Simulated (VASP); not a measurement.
Here is a VASP 6.6.1 calculation.

File INCAR:

```
  PREC = Accurate
  ENCUT = 500
  EDIFF = 1E-6
  ISMEAR = 0
  SIGMA = 0.1
  LREAL = F
  LASPH = T
  NELM = 120
  ALGO = Normal
  ISIF = 2
  LWAVE = F
  LCHARG = F
  GGA = PE
  NBANDS = 38
  GGA_COMPAT = F
```

File KPOINTS:

```
regular mesh
0
Gamma
  4 4 4
```

Contents of POSCAR:

```
Na4Ca3
1.0
    4.9971604100      0.0000000000      0.0000000000
    0.0000000000      4.9971604100      0.0000000000
    0.0000000000      0.0000000000      4.9971604100
Na Ca
4 3
Direct
    0.5000000000      0.5000000000      0.5000000000
    0.5000000000      0.0000000000      0.0000000000
    0.0000000000      0.5000000000      0.0000000000
    0.0000000000      0.0000000000      0.5000000000
    0.5000000000      0.5000000000      0.0000000000
    0.0000000000      0.5000000000      0.5000000000
    0.5000000000      0.0000000000      0.5000000000
```

Potentials or basis: VASP PAW PBE potentials, release 64 (Na_pv, Ca_sv).

The run is started by

```bash
$ cat potpaw_PBE.64/Na_pv/POTCAR potpaw_PBE.64/Ca_sv/POTCAR > POTCAR
$ mpirun -np 1 vasp_std > vasp.out
```

What does it give for the band gap on the k mesh?

Zero (bands 29 and 30 overlap by 0.15 eV).

Predict the pressure.

37.7 GPa.

Caveat: the cell stands under pressure.

Cost: the PBE single point behind this (7 atoms in its input) took 40 s of wall time on one MPI rank of Intel Xeon 8481C. The host was shared with other jobs, which can slow a run.
